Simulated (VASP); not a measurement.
Wanted: the native input for a VASP 6.6.1 run.

```
Task                   : single point
Functional             : PBEsol
Potentials or basis    : VASP PAW PBE potentials, release 64 (Al, Ni)
Cutoff                 : 520 eV
k mesh                 : 4 × 4 × 2
Occupations            : gaussian, width 0.1 eV
Spin                   : no spin polarisation
Dipole correction      : no
Further INCAR settings : ALGO = Fast; EDIFF = 1e-06; NBANDS = 32
```

The structure of AlNi2 lies in POSCAR:

```
AlNi2
1.0
    3.8833997290      0.0035951518      0.0418942255
   -1.9385863717      3.3884637583     -0.0471705976
    0.0517010489     -0.0373684394      4.8005580549
Al Ni
2 4
Direct
    0.2941537104      0.6632884256      0.2007235568
    0.6449110229      0.3381219655      0.7998074840
    0.3446027989      0.6667203775      0.6613333698
    0.6806524236      0.3508336496      0.3190820269
    0.0036351624      0.0115259456      0.5067817283
   -0.0113019179     -0.0137502413      0.0178130097
```

One way to write it, as run:

INCAR

```
SYSTEM = AlNi2
ALGO     = Fast           ! electronic algorithm
EDIFF    = 1E-6           ! SCF threshold, eV
ENCUT    = 520            ! plane-wave cutoff, eV
GGA      = PS             ! functional
ISIF     = 2              ! what is computed and relaxed
ISMEAR   = 0              ! smearing method
LASPH    = .TRUE.         ! aspherical terms in the spheres
LCHARG   = .FALSE.        ! write CHGCAR
LREAL    = .FALSE.        ! projectors in reciprocal space
LWAVE    = .FALSE.        ! write WAVECAR
NBANDS   = 32             ! bands
NELM     = 80             ! most SCF steps
PREC     = Accurate       ! precision mode
SIGMA    = 0.1            ! smearing width, eV
```

KPOINTS

```
k-points
0
G
  4 4 2
  0 0 0
```

Potentials or basis: VASP PAW PBE potentials, release 64 (Al, Ni).

Run with:

```sh
$ cat potpaw_PBE.64/Al/POTCAR potpaw_PBE.64/Ni/POTCAR > POTCAR
$ mpirun -np 1 vasp_std > vasp.out
```

It gave:

The pressure is 16.7 GPa, the largest force is 2.612 eV/Å and the band gap on the k mesh is zero (band 23 reaches 14.81 eV, above the bottom of band 24 at 10.42 eV).

Caveat: the k points lie up to 0.65 Å⁻¹ apart; the PAW data sets were made with another functional, which shifts forces and pressure a little.

Run time: 60 s on 1 thread of AMD EPYC 7R43 64-Core Processor (Zen 3) (shared host), peak memory 0.15 GiB.
